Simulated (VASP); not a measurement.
# Ga18HN18 in VASP: single point with PBE

Aim: the single point of Ga18HN18 with PBE.

Everything below comes from runs of VASP 6.6.1. Logs are shortened: lines on timing, memory, paths and dates and some standing lists are left out, and cuts for length are marked.

**1. The cell of the first run**

The cell holds a slab with vacuum, 74 atoms: a = 9.567 Å, b = 10.370 Å, c = 21.944 Å, α = 90.00°, β = 90.00°, γ = 90.00°.

**2. Single point, PBE**

File INCAR:

```
SYSTEM = Ga18HN18
PREC = Accurate ; ENCUT = 520
EDIFF = 1E-6 ; ISMEAR = 0
SIGMA = 0.03 ; LREAL = Auto
LASPH = .True. ; NELM = 120
ALGO = Normal ; ISIF = 2
LWAVE = .False. ; LCHARG = .True.
GGA = PE ; LELF = .True.
LVHAR = .True. ; NBANDS = 368
GGA_COMPAT = .False. ; NELMDL = -8
```

File KPOINTS:

```
regular mesh
0
Gamma
  1 1 1
  0 0 0
```

File POSCAR:

```
Ga18HN18
1.0
    9.5670000000      0.0000000000      0.0000000000
    0.0000000000     10.3700000000      0.0000000000
    0.0000000000      0.0000000000     21.9440950296
Ga N H
36 36 2
Direct
    0.1666666700      0.0000000000      0.1139258600
    0.0000000000      0.2500000000      0.1558772400
   -0.0002070900      0.0056182900      0.2414826800
    0.1664370600      0.2579940700      0.2809663200
    0.1631307800      0.0029734000      0.3679801500
    0.0003320500      0.2714394100      0.3969656300
    0.1666666700      0.5000000000      0.1139258600
    0.0000000000      0.7500000000      0.1558772400
   -0.0001110600      0.5071877500      0.2414343500
    0.1690400900      0.7552825200      0.2830180500
    0.1660938300      0.5073450000      0.3708032600
    0.0016001300      0.7697978300      0.3970643900
    0.5000000000      0.0000000000      0.1139258600
    0.3333333300      0.2500000000      0.1558772400
    0.3333331400      0.0067106000      0.2407326400
    0.5002306500      0.2579809100      0.2809661000
    0.5035636800      0.0029727100      0.3679886600
    0.3333397600      0.2731376500      0.3955495700
    0.5000000000      0.5000000000      0.1139258600
    0.3333333300      0.7500000000      0.1558772400
    0.3333341400      0.5066446900      0.2414041200
    0.4976309700      0.7552951800      0.2830131400
    0.5005629100      0.5073444500      0.3707880700
    0.3333455100      0.7509482600      0.4165450400
    0.8333333300      0.0000000000      0.1139258600
    0.6666666700      0.2500000000      0.1558772400
    0.6668789300      0.0056230100      0.2414772800
    0.8333379400      0.2571499300      0.2812408600
    0.8333295300      0.0038580900      0.3717448000
    0.6663406600      0.2715129200      0.3969695400
    0.8333333300      0.5000000000      0.1139258600
    0.6666666700      0.7500000000      0.1558772400
    0.6667827700      0.5071856200      0.2414356800
    0.8333337300      0.7566000200      0.2813243600
    0.8333543700      0.5045330900      0.3710468100
    0.6650852300      0.7697352300      0.3970574400
    0.1666666700      0.1885000000      0.1139258600
    0.0000000000      0.4385000000      0.1558772400
    0.0000741800      0.1928370000      0.2427398200
    0.1664562700      0.4450824600      0.2819854000
    0.1670437500      0.1907617300      0.3685894200
    0.0003166300      0.4453892900      0.4080971500
    0.1666666700      0.6885000000      0.1139258600
    0.0000000000      0.9385000000      0.1558772400
    0.0008514900      0.6942298300      0.2429095800
    0.1679262200      0.9439548000      0.2819716100
    0.1696528600      0.6948620100      0.3687242200
    0.0009570500      0.9448318900      0.4086931100
    0.5000000000      0.1885000000      0.1139258600
    0.3333333300      0.4385000000      0.1558772400
    0.3333334600      0.1935924200      0.2427005900
    0.5002149500      0.4450741300      0.2819810200
    0.4996544500      0.1907782400      0.3685991300
    0.3333377800      0.4461658800      0.4070763300
    0.5000000000      0.6885000000      0.1139258600
    0.3333333300      0.9385000000      0.1558772400
    0.3333349400      0.6933289300      0.2421976400
    0.4987461700      0.9439676500      0.2819724600
    0.4970158800      0.6948540800      0.3687145300
    0.3333454600      0.9419325400      0.4069177000
    0.8333333300      0.1885000000      0.1139258600
    0.6666666700      0.4385000000      0.1558772400
    0.6665972100      0.1928392500      0.2427388100
    0.8333343100      0.4446624300      0.2820379700
    0.8333155100      0.1916938400      0.3687807300
    0.6663584700      0.4454701700      0.4081083100
    0.8333333300      0.6885000000      0.1139258600
    0.6666666700      0.9385000000      0.1558772400
    0.6658165300      0.6942291000      0.2429095800
    0.8333346700      0.9445088300      0.2826114900
    0.8333558500      0.6922582300      0.3688595200
    0.6657204700      0.9447645400      0.4086826200
    0.3332853700      0.7136799100      0.4854165500
    0.3333375500      0.9767606000      0.4506284000
```

Potentials or basis: VASP PAW PBE potentials, release 64 (Ga_d, N, H).

Started as:

```bash
$ cat potpaw_PBE.64/Ga_d/POTCAR potpaw_PBE.64/N/POTCAR potpaw_PBE.64/H/POTCAR > POTCAR
$ mpirun -np 1 vasp_gam > vasp.out
```

OUTCAR:

```text
SYSTEM = Ga18HN18
   PREC = Accurate
   ENCUT = 520
   EDIFF = 1E-6
   ISMEAR = 0
   LREAL = Auto
   LASPH = .True.
   NELM = 120
   ISIF = 2
   GGA = PE
   NELMDL = -8

 ion  position               nearest neighbor table
   1  0.167  0.000  0.114-  56 1.95  44 1.95  37 1.95
   2  0.000  0.250  0.156-  37 1.95  61 1.95  38 1.95  39 2.00
   3  1.000  0.006  0.241-  70 1.94  39 1.94  46 1.95  44 2.00
   4  0.166  0.258  0.281-  39 1.92  51 1.92  40 1.94  41 2.05
   5  0.163  0.003  0.368-  48 1.89  60 1.94  41 1.95  46 1.98
   6  0.000  0.271  0.397-  42 1.82  65 1.90  41 1.91
   7  0.167  0.500  0.114-  50 1.95  38 1.95  43 1.95
   8  0.000  0.750  0.156-  43 1.95  67 1.95  44 1.95  45 2.00
   9  1.000  0.507  0.241-  40 1.94  64 1.94  45 1.94  38 2.01
  10  0.169  0.755  0.283-  57 1.92  45 1.94  46 1.96  47 1.98
  11  0.166  0.507  0.371-  54 1.90  42 1.90  47 1.95  40 2.05
  12  0.002  0.770  0.397-  48 1.83  47 1.89  71 1.90
  13  0.500  0.000  0.114-  56 1.95  68 1.95  49 1.95
  14  0.333  0.250  0.156-  37 1.95  49 1.95  50 1.95  51 1.99
  15  0.333  0.007  0.241-  46 1.94  58 1.94  51 1.94  56 1.99
  16  0.500  0.258  0.281-  63 1.92  51 1.92  52 1.94  53 2.05
  17  0.504  0.003  0.368-  72 1.89  60 1.94  53 1.95  58 1.98
[... 40 lines left out ...]
  58  0.499  0.944  0.282-  15 1.94  27 1.95  22 1.96  17 1.98
  59  0.497  0.695  0.369-  36 1.89  23 1.95  24 1.97  22 1.98
  60  0.333  0.942  0.407-  74 1.02  17 1.94   5 1.94  24 1.99
  61  0.833  0.188  0.114-  26 1.95   2 1.95  25 1.95
  62  0.667  0.438  0.156-  31 1.95  19 1.95  26 1.95  33 2.01
  63  0.667  0.193  0.243-  16 1.92  28 1.92  27 1.94  26 2.00
  64  0.833  0.445  0.282-  33 1.94   9 1.94  28 1.94  35 2.05
  65  0.833  0.192  0.369-   6 1.90  30 1.90  29 1.95  28 2.04
  66  0.666  0.445  0.408-  30 1.82  35 1.89  23 1.90
  67  0.833  0.688  0.114-  32 1.95   8 1.95  31 1.95
  68  0.667  0.938  0.156-  25 1.95  13 1.95  32 1.95  27 2.00
  69  0.666  0.694  0.243-  34 1.92  33 1.94  22 1.94  32 2.00
  70  0.833  0.945  0.283-   3 1.94  27 1.94  34 1.95  29 2.05
  71  0.833  0.692  0.369-  36 1.90  12 1.90  35 1.95  34 2.03
  72  0.666  0.945  0.409-  36 1.83  17 1.89  29 1.90
  73  0.333  0.714  0.485-  24 1.56
  74  0.333  0.977  0.451-  60 1.02

  LATTYP: Found a simple orthorhombic cell.
 ALAT       =     9.5670000000
 B/A-ratio  =     1.0839343577
 C/A-ratio  =     2.2937279220

  Lattice vectors:

 A1 = (   9.5670000000,   0.0000000000,   0.0000000000)
 A2 = (   0.0000000000,  10.3700000000,   0.0000000000)
 A3 = (   0.0000000000,   0.0000000000,  21.9440950296)

Analysis of symmetry for initial positions (statically):
=====================================================================
 Subroutine PRICEL returns:
 Original cell was already a primitive cell.

 Routine SETGRP: Setting up the symmetry group for a
 simple orthorhombic supercell.

 Subroutine GETGRP returns: Found  1 space group operations
 (whereof  1 operations were pure point group operations)
 out of a pool of  8 trial point group operations.

The static configuration has the point symmetry C_1 .

Analysis of symmetry for dynamics (positions and initial velocities):
=====================================================================
 Subroutine PRICEL returns:
 Original cell was already a primitive cell.

 Routine SETGRP: Setting up the symmetry group for a
 simple orthorhombic supercell.

 Subroutine GETGRP returns: Found  1 space group operations
 (whereof  1 operations were pure point group operations)
 out of a pool of  8 trial point group operations.

The dynamic configuration has the point symmetry C_1 .

 Subroutine INISYM returns: Found  1 space group operations
 (whereof  1 operations are pure point group operations),
 and found     1 'primitive' translations

----------------------------------------------------------------------------------------

[... 179 lines left out ...]

  Length of vectors
     0.104525975  0.096432015  0.045570346

  Shift w.r.t. Gamma in fractional coordinates (k-lattice)
     0.000000000  0.000000000  0.000000000

 Subroutine IBZKPT returns following result:
 ===========================================

 Found      1 irreducible k-points:

 Following reciprocal coordinates:
            Coordinates               Weight
  0.000000  0.000000  0.000000      1.000000
   k-points           NKPTS =      1   k-points in BZ     NKDIM =      1   number of bands    NBANDS=    368
   number of dos      NEDOS =    301   number of ions     NIONS =     74
   total plane-waves  NPLWV = 967680
   dimension x,y,z NGX =    72 NGY =   80 NGZ =  168
   dimension x,y,z NGXF=   144 NGYF=  160 NGZF=  336
   ions per type =              36  36   2
   NGX,Y,Z   is equivalent  to a cutoff of  12.51, 12.83, 12.73 a.u.
   NGXF,Y,Z  is equivalent  to a cutoff of  25.02, 25.65, 25.45 a.u.
 SYSTEM =  Ga18HN18
   PREC   = accura    normal or accurate (medium, high low for compatibility)
   ISTART =      0    job   : 0-new  1-cont  2-samecut
   ICHARG =      2    charge: 1-file 2-atom 10-const
   ISPIN  =      1    spin polarized calculation?
   LNONCOLLINEAR =      F non collinear calculations
   LSORBIT =      F    spin-orbit coupling
   LASPH  =      T    aspherical Exc in radial PAW
   ENCUT  =  520.0 eV  38.22 Ry    6.18 a.u.  17.79 19.28 40.80*2*pi/ulx,y,z
   NELM   =    120;   NELMIN=  2; NELMDL= -8     # of ELM steps
   EDIFF  = 0.1E-05   stopping-criterion for ELM
   LREAL  =      T    real-space projection
   EDIFFG = 0.1E-04   stopping-criterion for IOM
   NSW    =      0    number of steps for IOM
   IBRION =     -1    ionic relax: 0-MD 1-quasi-New 2-CG
   NFREE  =      0    steps in history (QN), initial steepest desc. (CG)
   ISIF   =      2    stress and relaxation
   ISYM   =      2    0-nonsym 1-usesym 2-fastsym
   POTIM  = 0.5000    time-step for ionic-motion
   TEBEG  =    0.0;   TEEND  =   0.0 temperature during run
   PSTRESS=    0.0 pullay stress
   NELECT =     650.0000    total number of electrons
   NUPDOWN=      -1.0000    fix difference up-down
   EMIN   =  10.00;   EMAX   =-10.00  energy-range for DOS
   EFERMI =   0.00;   METHOD = LEGACY
   ISMEAR =     0;   SIGMA  =   0.03  broadening in eV -4-tet -1-fermi 0-gaus
   EFERMI_NEDOS =   21; number of points for ismear=-14 and -15
   IALGO  =     38    algorithm
   IMIX   =      4    mixing-type and parameters
     AMIX     =   0.40;   BMIX     =  1.00
     AMIX_MAG =   1.60;   BMIX_MAG =  1.00
  volume/ion in A,a.u.               =      29.42       198.53
  Fermi-wavevector in a.u.,A,eV,Ry     =   1.094179  2.067699 16.289284  1.197229
  Thomas-Fermi vector in A             =   2.230479
   LORBIT       =      0    0 simple, 1 ext, 2 COOP (PROOUT), +10 PAW based schemes
   GGA     = PE    functional components
   LHFCALC =     F    Hartree Fock is set to
   AEXX    =    0.0000 exact exchange contribution
   IVDW    =     0    specifies the selected vdW correction
   LEPSILON=     F    determine dielectric tensor
   LRPA    =     F    only Hartree local field effects (RPA)
 non-spin polarized calculation
 Gauss-broadening in eV      SIGMA  =   0.03
  energy-cutoff  :      520.00
  volume of cell :     2177.07
 maximum number of plane-waves:     29305
 NGX is ok and might be reduce to    70
   NGX = 35   NGY = 39   NGZ = 81

 number of electron     649.9999967 magnetization

 Free energy of the ion-electron system (eV)
  ---------------------------------------------------
  ext. energy  EPLUGINS =         0.00000000
  ---------------------------------------------------
  free energy    TOTEN  =      -421.74756260 eV

  energy without entropy =     -421.74756260  energy(sigma->0) =     -421.74756260

 E-fermi :  -0.7623     XC(G=0):  -5.1474

 val. band max:       -0.9595739916   @ k =   0.0000   0.0000   0.0000
 cond. band min:      -0.2337691244   @ k =   0.0000   0.0000   0.0000
 fundamental gap:      0.7258048672
 Fermi energy:        -0.7622649604

 k-point     1 :       0.0000    0.0000    0.0000
  band No.  band energies     occupation
      1     -17.3757      2.00000
      2     -17.0589      2.00000
      3     -17.0235      2.00000
      4     -16.9389      2.00000
      5     -16.9329      2.00000
      6     -16.8669      2.00000
[... 329 lines left out ...]
    336       1.9687      0.00000
    337       2.6426      0.00000
 [bands above 337 left out]

------------------------ aborting loop because EDIFF is reached ----------------------------------------

  FORCE on cell =-STRESS in cart. coord.  units (eV):
  Direction    XX          YY          ZZ          XY          YZ          ZX
  --------------------------------------------------------------------------------------
  -------------------------------------------------------------------------------------
  Total       37.5875692     10.0294096     -1.5461442      0.0002299     -7.1212082     -0.0018325
  in kB       27.6619389      7.3809752     -1.1378588      0.0001692     -5.2407333     -0.0013486
  external PRESSURE =      11.3016851 kB  Pullay stress =       0.0000000 kB

 VOLUME and BASIS-vectors are now :
 -----------------------------------------------------------------------------
  energy-cutoff  :      520.00
  volume of cell :     2177.07
      direct lattice vectors                 reciprocal lattice vectors
     9.567000000  0.000000000  0.000000000     0.104525975  0.000000000  0.000000000
     0.000000000 10.370000000  0.000000000     0.000000000  0.096432015  0.000000000
     0.000000000  0.000000000 21.944095030     0.000000000  0.000000000  0.045570346

 POSITION                                       TOTAL-FORCE (eV/Angst)
 -----------------------------------------------------------------------------------
      1.59450      0.00000      2.50000        -0.015378      1.910062      1.431788
      0.00000      2.59250      3.42058        -0.000798     -0.958069     -1.321583
      9.56502      0.05826      5.29912        -0.000202      0.003136     -0.019750
      1.59230      2.67540      6.16555         0.001168      0.002199      0.006114
      1.56067      0.03083      8.07499        -0.021895      0.002876      0.085017
      0.00318      2.81483      8.71105        -0.001583      0.027120      0.102050
[... 66 lines left out ...]
      3.18854      7.40086     10.65203         0.000681      0.000319     -0.008651
      3.18904     10.12901      9.88863        -0.000044     -0.007612      0.037185
 -----------------------------------------------------------------------------------
    total drift:                               -0.000412     -0.018901      0.004082

  FREE ENERGIE OF THE ION-ELECTRON SYSTEM (eV)
  ---------------------------------------------------
  free  energy   TOTEN  =      -421.7475626016 eV

  energy  without entropy=     -421.7475626016  energy(sigma->0) =     -421.74756260
```

It took 1.5 h on 1 thread of Intel Xeon 8259CL, shared host; peak memory 1.8 GiB.

Results:

```yaml
Free_energy: -421.7476 eV
Largest_force: 2.410 eV/Å
Band_gap_on_the_k_mesh: 0.73 eV
```

Forces in eV/Å, atoms in the order of the input:
```
Ga  -0.015  1.910  1.432
Ga  -0.001 -0.958 -1.322
Ga   0.000  0.003 -0.020
Ga   0.001  0.002  0.006
Ga  -0.022  0.003  0.085
Ga  -0.002  0.027  0.102
Ga   0.002  1.924  1.423
Ga   0.039 -1.009 -1.239
Ga   0.000  0.000 -0.017
Ga   0.002 -0.001  0.011
Ga   0.001 -0.013  0.111
Ga  -0.004  0.020  0.089
Ga   0.015  1.910  1.432
Ga   0.000 -0.921 -1.363
Ga   0.000  0.001 -0.021
Ga   0.000  0.003  0.007
Ga   0.022  0.004  0.083
Ga   0.000  0.037  0.093
Ga  -0.002  1.924  1.423
Ga   0.000 -1.022 -1.283
Ga   0.000  0.003 -0.020
Ga  -0.002 -0.001  0.012
Ga   0.000 -0.013  0.113
Ga  -0.001  0.002  0.140
Ga   0.000  1.913  1.465
Ga   0.001 -0.958 -1.322
Ga   0.000  0.003 -0.019
Ga  -0.001  0.001  0.010
Ga  -0.001 -0.004  0.109
Ga   0.001  0.026  0.103
Ga   0.000  1.907  1.408
Ga  -0.039 -1.009 -1.239
Ga  -0.001  0.000 -0.018
Ga   0.000  0.005  0.009
Ga  -0.001 -0.010  0.113
Ga   0.004  0.022  0.090
N    0.004 -0.636  0.376
N   -0.003 -0.319 -0.789
N    0.000  0.003  0.000
N    0.000 -0.001 -0.002
N    0.004 -0.006  0.051
N    0.000 -0.018  0.037
N   -0.012 -0.611  0.357
N    0.003 -0.303 -0.771
N    0.000 -0.001  0.001
N    0.002  0.003  0.003
N   -0.004 -0.003  0.049
N    0.004 -0.019  0.045
N   -0.003 -0.636  0.376
N    0.000 -0.336 -0.814
N    0.000  0.000  0.000
N    0.000 -0.001 -0.002
N   -0.004 -0.007  0.050
N    0.000 -0.024  0.031
N    0.012 -0.611  0.357
N    0.000 -0.304 -0.838
N    0.000 -0.001 -0.001
N   -0.002  0.003  0.003
N    0.002 -0.003  0.050
N   -0.001  0.003  0.049
N    0.000 -0.638  0.367
N    0.004 -0.318 -0.789
N    0.000  0.003  0.000
N    0.000  0.002 -0.003
N    0.001 -0.003  0.049
N    0.000 -0.021  0.036
N    0.000 -0.602  0.385
N   -0.003 -0.303 -0.772
N    0.000 -0.001  0.001
N    0.000  0.001  0.000
N    0.001  0.001  0.049
N   -0.003 -0.017  0.046
H    0.001  0.000 -0.009
H    0.000 -0.008  0.037
```

Caveat: the k points lie up to 0.66 Å⁻¹ apart; there is no dipole correction, which matters where the two faces differ.
